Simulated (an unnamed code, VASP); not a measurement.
## One calculation of GaP, two programs

File INCAR:

```
  PREC = Accurate
  ENCUT = 450
  EDIFF = 1E-7
  ISMEAR = 0
  SIGMA = 0.02
  LREAL = False
  LASPH = True
  NELM = 120
  ALGO = Normal
  ISIF = 2
  LWAVE = False
  LCHARG = False
  GGA = PS
  IBRION = 2
  NSW = 60
  EDIFFG = -0.002
  GGA_COMPAT = False
  NELMIN = 4
```

KPOINTS

```
regular mesh
0
Gamma
  8 8 8
```

The input POSCAR:

```
GaP
1.0
   -0.0138831627      2.7059157701      2.7309993003
    2.7059157701     -0.0138831627      2.7309993003
    2.6920326074      2.6920326074      0.0000000000
Ga P
1 1
Direct
   -0.0007726324     -0.0007726324      0.0007726324
    0.2507726324      0.2507726324      0.2492273676
```

Input for the unnamed code:

```yaml
crystal:
  lattice:
    - [-0.0138831627, 2.7059157701, 2.7309993003]
    - [2.7059157701, -0.0138831627, 2.7309993003]
    - [2.6920326074, 2.6920326074, 0.0]
  atoms:
    - { symbol: Ga, position: [-0.0007726324, -0.0007726324, 0.0007726324] }
    - { symbol: P, position: [0.2507726324, 0.2507726324, 0.2492273676] }
basis:
  ecutwfc: 420
kpoints:
  mp_grid: { grid: [8, 8, 8] }
hamiltonian:
  xc: pbesol
  pseudopotentials: { kind: paw }
scf:
  occupations: { method: gaussian, width: 0.02 }
output:
  forces: true
  stress: true
  eigenvalues: true
relax:
  adjacent_minimum: "off"
  f_tol: 0.002
  max_steps: 40
```

Change from the starting cell: strained cell.

Alike in both runs: task relaxation of the atoms; functional PBEsol; k mesh 8 × 8 × 8; occupations gaussian, width 0.02 eV; no spin polarisation.

```csv
,VASP,unnamed code
version,VASP 6.6.1,unnamed code
potentials or method,"VASP PAW PBE potentials, release 64 (Ga_d, P), cutoff 450 eV","scalar-relativistic, plane waves, PAW"
valence electrons in the cell,18,18
```

|  | VASP | unnamed code | unnamed code less VASP |
| --- | --- | --- | --- |
| gap on the k mesh at the Fermi level, each at its own relaxed structure (eV) | 1.41 | 1.41 | -0.003 |

VASP's potentials were made for PBE, not for PBEsol. The unnamed code's warnings: stress scf threshold loose.

Cost of the runs:

- unnamed code: 4.2 s of wall time on 4 threads of an Intel Xeon Platinum 8259CL (Skylake/Cascade Lake), started by `dft run input.yaml --threads 4 --pin off --max-ram 8192MiB --backend cpu --events-out ev --progress --plain --runs-dir out`.

Each time is that of a single run on a host shared with other jobs, which can slow it. The unnamed code's time covers its whole relaxation, of 2 steps. The unnamed code was a development build.
